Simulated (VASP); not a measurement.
A run of VASP 6.6.1:

The input INCAR:

```
SYSTEM = MnS
ALGO = Fast
EDIFF = 1E-7
ENCUT = 520
GGA = RP
ISIF = 2
ISMEAR = -1
ISPIN = 2
LASPH = .True.
LCHARG = .False.
LMAXMIX = 4
LORBIT = 11
LREAL = .False.
LWAVE = .False.
MAGMOM = 4 0
NBANDS = 20
NELM = 150
PREC = Accurate
SIGMA = 0.05
```

KPOINTS

```
k-points
0
Gamma
  9 9 9
  0 0 0
```

Contents of POSCAR:

```
MnS
1.0
    0.0000000000      2.5513320201      2.5513320201
    2.5513320201      0.0000000000      2.5513320201
    2.5513320201      2.5513320201      0.0000000000
Mn S
1 1
Direct
    0.0000000000      0.0000000000      0.0000000000
    0.5000000000      0.5000000000      0.5000000000
```

Potentials or basis: VASP PAW PBE potentials, release 64 (Mn_pv, S).

Run with:

```sh
$ cat potpaw_PBE.64/Mn_pv/POTCAR potpaw_PBE.64/S/POTCAR > POTCAR
$ mpirun -np 1 vasp_std > vasp.out
```

Hardware: 1 thread of Oxide Virtual Turin-like Processor, on a shared host.

Problem. Estimate the wall time of this run.

Solution. Wall time 90 s on 1 thread of Oxide Virtual Turin-like Processor, on a shared host, peak memory 0.15 GiB. Counts: scf iterations 17, k points 35.
